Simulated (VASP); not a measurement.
# MgCd3Te4 (P-4m2) in VASP: a series of runs

The runs below take MgCd3Te4 through single point, with PBE, r2SCAN.

Program: VASP 6.6.1. These are calculated values, not measurements. Logs are shortened: lines on timing, memory, paths and dates and some standing lists are left out, and cuts for length are marked.

### Step 1. The cell of the first run

It takes space group P-4m2 (No. 115, tetragonal). The conventional cell has a = 4.667 Å, b = 4.667 Å, c = 13.145 Å, α = 90.00°, β = 90.00°, γ = 90.00°. Mg (site symmetry -4m2) has 4 Te at 2.82 Å within 3.7 Å. Cd (site symmetry -4m2) has 4 Te at 2.86 Å within 3.8 Å. Within 3.8 Å of Cd (site symmetry 2mm) lie 4 Te at 2.86 to 2.87 Å. Te (site symmetry 2mm) has 2 Mg at 2.82 Å and 2 Cd at 2.87 Å within 3.7 Å. Within 3.8 Å of Te (site symmetry 2mm) lie 4 Cd at 2.86 Å.

### Step 2. Single point, PBE

Contents of INCAR:

```
ALGO = Normal ; EDIFF = 1E-6
ENCUT = 600 ; GGA = PE
GGA_COMPAT = F ; ISIF = 2
ISMEAR = 0 ; LASPH = T
LCHARG = F ; LREAL = F
LWAVE = F ; NBANDS = 41
NELM = 120 ; PREC = Accurate
SIGMA = 0.01
```

Contents of KPOINTS:

```
k-points
0
Gamma
  6 6 2
```

Contents of POSCAR:

```
MgCd3Te4
1.0
    4.6667929147      0.0000000000      0.0000000000
    0.0000000000      4.6667929147      0.0000000000
    0.0000000000      0.0000000000     13.1445745466
Mg Cd Te
1 3 4
Direct
    0.0000000000      0.0000000000      0.5000000000
    0.0000000000      0.0000000000      0.0000000000
    0.5000000000      0.5000000000      0.2524806394
    0.5000000000      0.5000000000      0.7475193606
    0.5000000000      0.0000000000      0.3792771938
    0.0000000000      0.5000000000      0.6207228062
    0.5000000000      0.0000000000      0.8737783366
    0.0000000000      0.5000000000      0.1262216634
```

Potentials or basis: VASP PAW PBE potentials, release 64 (Mg, Cd, Te).

On the command line:

```sh
> cat potpaw_PBE.64/Mg/POTCAR potpaw_PBE.64/Cd/POTCAR potpaw_PBE.64/Te/POTCAR > POTCAR
> mpirun -np 1 vasp_std > vasp.out
```

OUTCAR:

```text
EDIFF = 1E-6
   ENCUT = 600
   GGA = PE
   ISIF = 2
   ISMEAR = 0
   LASPH = T
   LREAL = F
   NELM = 120
   PREC = Accurate

 ion  position               nearest neighbor table
   1  0.000  0.000  0.500-   5 2.82   6 2.82   6 2.82   5 2.82
   2  0.000  0.000  0.000-   7 2.86   8 2.86   8 2.86   7 2.86
   3  0.500  0.500  0.252-   8 2.86   8 2.86   5 2.87   5 2.87
   4  0.500  0.500  0.748-   7 2.86   7 2.86   6 2.87   6 2.87
   5  0.500  0.000  0.379-   1 2.82   1 2.82   3 2.87   3 2.87
   6  0.000  0.500  0.621-   1 2.82   1 2.82   4 2.87   4 2.87
   7  0.500  0.000  0.874-   2 2.86   2 2.86   4 2.86   4 2.86
   8  0.000  0.500  0.126-   2 2.86   2 2.86   3 2.86   3 2.86

  LATTYP: Found a simple tetragonal cell.
 ALAT       =     4.6667929147
 C/A-ratio  =     2.8166183473

  Lattice vectors:

 A1 = (   4.6667929147,   0.0000000000,   0.0000000000)
 A2 = (   0.0000000000,   4.6667929147,   0.0000000000)
 A3 = (   0.0000000000,   0.0000000000,  13.1445745466)

Analysis of symmetry for initial positions (statically):
=====================================================================
 Subroutine PRICEL returns:
 Original cell was already a primitive cell.

 Routine SETGRP: Setting up the symmetry group for a
 simple tetragonal supercell.

 Subroutine GETGRP returns: Found  8 space group operations
 (whereof  8 operations were pure point group operations)
 out of a pool of 16 trial point group operations.

The static configuration has the point symmetry D_2d.

Analysis of symmetry for dynamics (positions and initial velocities):
=====================================================================
 Subroutine PRICEL returns:
 Original cell was already a primitive cell.

 Routine SETGRP: Setting up the symmetry group for a
 simple tetragonal supercell.

 Subroutine GETGRP returns: Found  8 space group operations
 (whereof  8 operations were pure point group operations)
 out of a pool of 16 trial point group operations.

The dynamic configuration has the point symmetry D_2d.

 Subroutine INISYM returns: Found  8 space group operations
 (whereof  8 operations are pure point group operations),
 and found     1 'primitive' translations

----------------------------------------------------------------------------------------

                                     Primitive cell

  volume of cell :     286.2751

  direct lattice vectors                    reciprocal lattice vectors
     4.666792915  0.000000000  0.000000000     0.214279917  0.000000000  0.000000000
     0.000000000  4.666792915  0.000000000     0.000000000  0.214279917  0.000000000
     0.000000000  0.000000000 13.144574547     0.000000000  0.000000000  0.076077015

  length of vectors
     4.666792915  4.666792915 13.144574547     0.214279917  0.214279917  0.076077015

  position of ions in fractional coordinates (direct lattice)
     0.000000000  0.000000000  0.500000000
     0.000000000  0.000000000  0.000000000
     0.500000000  0.500000000  0.252480639
     0.500000000  0.500000000  0.747519361
     0.500000000  0.000000000  0.379277194
     0.000000000  0.500000000  0.620722806
     0.500000000  0.000000000  0.873778337
     0.000000000  0.500000000  0.126221663

  ion indices of the primitive-cell ions
   primitive index   ion index
                 1           1
                 2           2
                 3           3
                 4           4
                 5           5
                 6           6
                 7           7
                 8           8

----------------------------------------------------------------------------------------

 KPOINTS: k-points

Automatic generation of k-mesh.
 Grid dimensions read from file:
 generate k-points for:    6    6    2

 Generating k-lattice:

  Cartesian coordinates                     Fractional coordinates (reciprocal lattice)
     0.035713320  0.000000000  0.000000000     0.166666667  0.000000000  0.000000000
     0.000000000  0.035713320  0.000000000     0.000000000  0.166666667  0.000000000
     0.000000000  0.000000000  0.038038508     0.000000000  0.000000000  0.500000000

  Length of vectors
     0.035713320  0.035713320  0.038038508

  Shift w.r.t. Gamma in fractional coordinates (k-lattice)
     0.000000000  0.000000000  0.000000000

 Subroutine IBZKPT returns following result:
 ===========================================

 Found     20 irreducible k-points:

 Following reciprocal coordinates:
            Coordinates               Weight
  0.000000  0.000000  0.000000      1.000000
  0.166667  0.000000  0.000000      4.000000
  0.333333  0.000000  0.000000      4.000000
  0.500000  0.000000  0.000000      2.000000
  0.166667  0.166667  0.000000      4.000000
  0.333333  0.166667  0.000000      8.000000
[... 12 lines left out ...]
  0.500000  0.333333  0.500000      4.000000
  0.500000  0.500000  0.500000      1.000000
   k-points           NKPTS =     20   k-points in BZ     NKDIM =     20   number of bands    NBANDS=     41
   number of dos      NEDOS =    301   number of ions     NIONS =      8
   total plane-waves  NPLWV = 172800
   dimension x,y,z NGX =    40 NGY =   40 NGZ =  108
   dimension x,y,z NGXF=    80 NGYF=   80 NGZF=  216
   ions per type =               1   3   4
   NGX,Y,Z   is equivalent  to a cutoff of  14.25, 14.25, 13.66 a.u.
   NGXF,Y,Z  is equivalent  to a cutoff of  28.50, 28.50, 27.32 a.u.
 SYSTEM =  unknown system
   PREC   = accura    normal or accurate (medium, high low for compatibility)
   ISTART =      0    job   : 0-new  1-cont  2-samecut
   ICHARG =      2    charge: 1-file 2-atom 10-const
   ISPIN  =      1    spin polarized calculation?
   LNONCOLLINEAR =      F non collinear calculations
   LSORBIT =      F    spin-orbit coupling
   LASPH  =      T    aspherical Exc in radial PAW
   ENCUT  =  600.0 eV  44.10 Ry    6.64 a.u.   9.32  9.32 26.25*2*pi/ulx,y,z
   NELM   =    120;   NELMIN=  2; NELMDL= -5     # of ELM steps
   EDIFF  = 0.1E-05   stopping-criterion for ELM
   LREAL  =      F    real-space projection
   EDIFFG = 0.1E-04   stopping-criterion for IOM
   NSW    =      0    number of steps for IOM
   IBRION =     -1    ionic relax: 0-MD 1-quasi-New 2-CG
   NFREE  =      0    steps in history (QN), initial steepest desc. (CG)
   ISIF   =      2    stress and relaxation
   ISYM   =      2    0-nonsym 1-usesym 2-fastsym
   POTIM  = 0.5000    time-step for ionic-motion
   TEBEG  =    0.0;   TEEND  =   0.0 temperature during run
   PSTRESS=    0.0 pullay stress
   NELECT =      62.0000    total number of electrons
   NUPDOWN=      -1.0000    fix difference up-down
   EMIN   =  10.00;   EMAX   =-10.00  energy-range for DOS
   EFERMI =   0.00;   METHOD = LEGACY
   ISMEAR =     0;   SIGMA  =   0.01  broadening in eV -4-tet -1-fermi 0-gaus
   EFERMI_NEDOS =   21; number of points for ismear=-14 and -15
   IALGO  =     38    algorithm
   IMIX   =      4    mixing-type and parameters
     AMIX     =   0.40;   BMIX     =  1.00
     AMIX_MAG =   1.60;   BMIX_MAG =  1.00
  volume/ion in A,a.u.               =      35.78       241.48
  Fermi-wavevector in a.u.,A,eV,Ry     =   0.983130  1.857846 13.150632  0.966544
  Thomas-Fermi vector in A             =   2.114265
   LORBIT       =      0    0 simple, 1 ext, 2 COOP (PROOUT), +10 PAW based schemes
   GGA     = PE    functional components
   LHFCALC =     F    Hartree Fock is set to
   AEXX    =    0.0000 exact exchange contribution
   IVDW    =     0    specifies the selected vdW correction
   LEPSILON=     F    determine dielectric tensor
   LRPA    =     F    only Hartree local field effects (RPA)
 non-spin polarized calculation
 Gauss-broadening in eV      SIGMA  =   0.01
  energy-cutoff  :      600.00
  volume of cell :      286.28
 maximum number of plane-waves:      9625
 NGX is ok and might be reduce to    40

 number of electron      62.0000009 magnetization

 Free energy of the ion-electron system (eV)
  ---------------------------------------------------
  ext. energy  EPLUGINS =         0.00000000
  ---------------------------------------------------
  free energy    TOTEN  =       -20.82271979 eV

  energy without entropy =      -20.82271979  energy(sigma->0) =      -20.82271979

 E-fermi :   1.8677     XC(G=0):  -8.1792

 val. band max:        1.7998141808   @ k =   0.0000   0.0000   0.0000
 cond. band min:       2.7554064406   @ k =   0.0000   0.0000   0.0000
 fundamental gap:      0.9555922599
 Fermi energy:         1.8676893914

 k-point     1 :       0.0000    0.0000    0.0000
  band No.  band energies     occupation
      1      -8.8886      2.00000
      2      -8.6414      2.00000
      3      -8.6313      2.00000
      4      -8.3121      2.00000
      5      -6.1686      2.00000
      6      -6.1686      2.00000
[... 33 lines left out ...]
     40       6.6058      0.00000
     41       6.6144      0.00000

 k-point     2 :       0.1667    0.0000    0.0000
  band No.  band energies     occupation
      1      -8.8285      2.00000
      2      -8.6172      2.00000
      3      -8.5920      2.00000
      4      -8.3094      2.00000
      5      -6.1624      2.00000
      6      -6.1483      2.00000
[... 33 lines left out ...]
     40       6.7393      0.00000
     41       7.0252      0.00000

 k-point     3 :       0.3333    0.0000    0.0000
  band No.  band energies     occupation
      1      -8.6937      2.00000
      2      -8.5781      2.00000
      3      -8.4969      2.00000
      4      -8.3216      2.00000
      5      -6.1464      2.00000
      6      -6.1404      2.00000
[... 699 lines left out ...]
      2      -8.5121      2.00000
      3      -8.2949      2.00000
      4      -8.2824      2.00000
      5      -6.0926      2.00000
      6      -6.0880      2.00000
[... 33 lines left out ...]
     40       8.1914      0.00000
     41       8.3541      0.00000

 k-point    20 :       0.5000    0.5000    0.5000
  band No.  band energies     occupation
      1      -8.4860      2.00000
      2      -8.4860      2.00000
      3      -8.2545      2.00000
      4      -8.2545      2.00000
      5      -6.0728      2.00000
      6      -6.0728      2.00000
[... 33 lines left out ...]
     40       9.1200      0.00000
     41       9.1513      0.00000

------------------------ aborting loop because EDIFF is reached ----------------------------------------

  FORCE on cell =-STRESS in cart. coord.  units (eV):
  Direction    XX          YY          ZZ          XY          YZ          ZX
  --------------------------------------------------------------------------------------
  -------------------------------------------------------------------------------------
  Total        0.0888999      0.0888999      0.0935424      0.0000000      0.0000000      0.0000000
  in kB        0.4975404      0.4975404      0.5235225      0.0000000      0.0000000      0.0000000
  external PRESSURE =       0.5062011 kB  Pullay stress =       0.0000000 kB

 VOLUME and BASIS-vectors are now :
 -----------------------------------------------------------------------------
  energy-cutoff  :      600.00
  volume of cell :      286.28
      direct lattice vectors                 reciprocal lattice vectors
     4.666792915  0.000000000  0.000000000     0.214279917  0.000000000  0.000000000
     0.000000000  4.666792915  0.000000000     0.000000000  0.214279917  0.000000000
     0.000000000  0.000000000 13.144574547     0.000000000  0.000000000  0.076077015

 POSITION                                       TOTAL-FORCE (eV/Angst)
 -----------------------------------------------------------------------------------
      0.00000      0.00000      6.57229         0.000000      0.000000      0.000000
      0.00000      0.00000      0.00000        -0.000000      0.000000      0.000000
      2.33340      2.33340      3.31875         0.000000     -0.000000      0.000200
      2.33340      2.33340      9.82582         0.000000      0.000000     -0.000200
      2.33340      0.00000      4.98544        -0.000000      0.000000      0.016433
      0.00000      2.33340      8.15914         0.000000      0.000000     -0.016433
      2.33340      0.00000     11.48544        -0.000000      0.000000     -0.000210
      0.00000      2.33340      1.65913         0.000000      0.000000      0.000210
 -----------------------------------------------------------------------------------
    total drift:                               -0.000000     -0.000000      0.000000

  FREE ENERGIE OF THE ION-ELECTRON SYSTEM (eV)
  ---------------------------------------------------
  free  energy   TOTEN  =       -20.8227197904 eV

  energy  without entropy=      -20.8227197904  energy(sigma->0) =      -20.82271979
```

Wall time 6.1 min (1 thread of Oxide Virtual Turin-like, shared host); peak memory 0.53 GiB.

What came out:

- Free energy: -20.8227 eV
- Pressure: 0.1 GPa
- Largest force: 0.016 eV/Å
- Band gap on the k mesh: 0.96 eV

Forces in eV/Å, atoms in the order of the input:
```
Mg   0.000  0.000  0.000
Cd   0.000  0.000  0.000
Cd   0.000  0.000  0.000
Cd   0.000  0.000  0.000
Te   0.000  0.000  0.016
Te   0.000  0.000 -0.016
Te   0.000  0.000  0.000
Te   0.000  0.000  0.000
```

Caveat: spin-orbit coupling is left out, which moves the levels of the heavy elements.

### Step 3. Single point, PBE

Contents of INCAR:

```
SYSTEM = MgCd3Te4
ALGO = Normal ; EDIFF = 1E-6
ENCUT = 600 ; GGA = PE
GGA_COMPAT = .False. ; ISIF = 2
ISMEAR = 0 ; LASPH = .True.
LCHARG = .False. ; LREAL = .False.
LWAVE = .False. ; NBANDS = 41
NELM = 120 ; PREC = Accurate
SIGMA = 0.01
```

Contents of KPOINTS:

```
k-points
0
Gamma
  6 6 2
  0 0 0
```

POSCAR is that of step 2.

Potentials or basis: VASP PAW PBE potentials, release 64 (Mg, Cd, Te).

On the command line:

```sh
> cat potpaw_PBE.64/Mg/POTCAR potpaw_PBE.64/Cd/POTCAR potpaw_PBE.64/Te/POTCAR > POTCAR
> mpirun -np 1 vasp_std > vasp.out
```

It took 8 min on 1 thread of Oxide Virtual Turin-like, shared host; peak memory 0.53 GiB.

Results (log left out):

```
Free energy            : -20.8227 eV
Pressure               : 0.1 GPa
Largest force          : 0.016 eV/Å
Band gap on the k mesh : 0.96 eV
```

Forces on the atoms (eV/Å):
```
Mg   0.000  0.000  0.000
Cd   0.000  0.000  0.000
Cd   0.000  0.000  0.000
Cd   0.000  0.000  0.000
Te   0.000  0.000  0.016
Te   0.000  0.000 -0.016
Te   0.000  0.000  0.000
Te   0.000  0.000  0.000
```

Levels at points of the mesh, in eV from the valence-band top:
| k point | band 28 | band 29 | band 30 | band 31 | band 32 | band 33 | band 34 | band 35 |
| --- | --- | --- | --- | --- | --- | --- | --- | --- |
| (0.00, 0.00, 0.00) | -0.83 | -0.03 | 0.00 | 0.00 | 0.96 | 2.73 | 2.80 | 2.98 |
| (0.50, 0.00, 0.00) | -0.63 | -0.59 | -0.57 | -0.57 | 1.85 | 2.20 | 3.16 | 3.56 |
| (0.50, 0.50, 0.00) | -1.56 | -1.54 | -1.54 | -1.53 | 2.57 | 2.75 | 2.75 | 3.05 |
| (0.00, 0.00, 0.50) | -0.42 | -0.42 | -0.20 | -0.20 | 1.92 | 2.23 | 2.77 | 3.01 |
| (0.50, 0.00, 0.50) | -0.87 | -0.63 | -0.58 | -0.57 | 2.49 | 2.52 | 2.56 | 3.29 |
| (0.50, 0.50, 0.50) | -1.71 | -1.71 | -1.68 | -1.68 | 3.09 | 3.31 | 3.31 | 3.35 |

Caveat: spin-orbit coupling is left out, which moves the levels of the heavy elements.

### Step 4. Single point, r2SCAN

Contents of POSCAR:

```
MgCd3Te4
1.0
    4.6695667000      0.0000000000      0.0000000000
    0.0000000000      4.6695667000      0.0000000000
    0.0000000000      0.0000000000     13.1342212000
Mg Cd Te
1 3 4
Direct
    0.0000000000      0.0000000000      0.5000000000
    0.0000000000      0.0000000000      0.0000000000
    0.5000000000      0.5000000000      0.2524850000
    0.5000000000      0.5000000000      0.7475150000
    0.5000000000      0.0000000000      0.3792830000
    0.0000000000      0.5000000000      0.6207170000
    0.5000000000      0.0000000000      0.8737790000
    0.0000000000      0.5000000000      0.1262210000
```

Contents of INCAR.step1:

```
ALGO = Normal ; EDIFF = 1E-5
ENCUT = 660 ; GGA = PE
GGA_COMPAT = F ; ISMEAR = 0
LASPH = T ; LCHARG = F
LREAL = F ; LWAVE = T
NBANDS = 41 ; NELM = 120
PREC = Accurate ; SIGMA = 0.02
```

Contents of INCAR.step2:

```
ALGO = Normal ; EDIFF = 1E-6
ENCUT = 660 ; GGA_COMPAT = F
ISIF = 2 ; ISMEAR = 0
ISTART = 1 ; LASPH = T
LCHARG = F ; LMIXTAU = T
LREAL = F ; LWAVE = F
METAGGA = R2SCAN ; NBANDS = 41
NELM = 120 ; PREC = Accurate
SIGMA = 0.02
```

Contents of KPOINTS:

```
k-points
0
Gamma
  6 6 2
```

On the command line:

```sh
> cat potpaw_PBE.64/Mg/POTCAR potpaw_PBE.64/Cd/POTCAR potpaw_PBE.64/Te/POTCAR > POTCAR
> cp INCAR.step1 INCAR
> mpirun -np 1 vasp_std > vasp.out
> cp INCAR.step2 INCAR
> mpirun -np 1 vasp_std > vasp.out
```

Wall time 29 min (1 thread of Oxide Virtual Turin-like, shared host); peak memory 0.62 GiB.

The run converged. Its results:

- Free energy: -171.5853 eV
- Pressure: -1.0 GPa
- Largest force: 0.007 eV/Å
- Band gap on the k mesh: 1.46 eV

Forces on the atoms (eV/Å):
```
Mg   0.000  0.000  0.000
Cd   0.000  0.000  0.000
Cd   0.000  0.000 -0.005
Cd   0.000  0.000  0.005
Te   0.000  0.000 -0.007
Te   0.000  0.000  0.007
Te   0.000  0.000  0.001
Te   0.000  0.000 -0.001
```

Levels at points of the mesh, in eV from the valence-band top:
```csv
k point,band 28,band 29,band 30,band 31,band 32,band 33,band 34,band 35
"(0.00, 0.00, 0.00)",-0.84,-0.02,0.00,0.00,1.46,3.04,3.14,3.35
"(0.50, 0.00, 0.00)",-0.64,-0.59,-0.58,-0.58,2.27,2.64,3.58,4.07
"(0.50, 0.50, 0.00)",-1.60,-1.58,-1.58,-1.56,2.91,3.05,3.05,3.41
"(0.00, 0.00, 0.50)",-0.44,-0.44,-0.20,-0.20,2.32,2.65,3.09,3.34
"(0.50, 0.00, 0.50)",-0.91,-0.64,-0.58,-0.58,2.90,2.93,2.97,3.82
"(0.50, 0.50, 0.50)",-1.74,-1.74,-1.72,-1.72,3.47,3.63,3.63,3.70
```

Caveat: the PAW data sets were made with another functional, which shifts forces and pressure a little; spin-orbit coupling is left out, which moves the levels of the heavy elements.
